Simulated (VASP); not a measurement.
ReS, 2 atoms in the cell. Symmetry: Fm-3m, No. 225, cubic system. The conventional cell has a = 4.788 Å, b = 4.788 Å, c = 4.788 Å, α = 90.00°, β = 90.00°, γ = 90.00°. Within 3.2 Å of Re (site symmetry m-3m) lie 6 S at 2.39 Å. Within 3.2 Å of S (site symmetry m-3m) lie 6 Re at 2.39 Å. 

- Program: VASP 6.6.1
- Task: single point
- Functional: PBE
- Potentials or basis: VASP PAW PBE potentials, release 64 (Re, S)
- Cutoff: 600 eV
- k mesh: 14 × 14 × 14
- Occupations: gaussian, width 0.1 eV
- Spin: no spin polarisation
- Dipole correction: no
- Further INCAR settings: ALGO = Normal; EDIFF = 1e-06; NBANDS = 14

Potentials or basis: VASP PAW PBE potentials, release 64 (Re, S).

Launch:

```bash
$ cat potpaw_PBE.64/Re/POTCAR potpaw_PBE.64/S/POTCAR > POTCAR
$ mpirun -np 1 vasp_std > vasp.out
```

Hardware: 1 thread of Intel Xeon 8481C, on a shared host.

**Question.** Estimate the wall time of this run.

**Answer.** Wall time 55 s on 1 thread of Intel Xeon 8481C, with other jobs on the host, peak memory 0.19 GiB. Counts: scf iterations 13, k points 104.
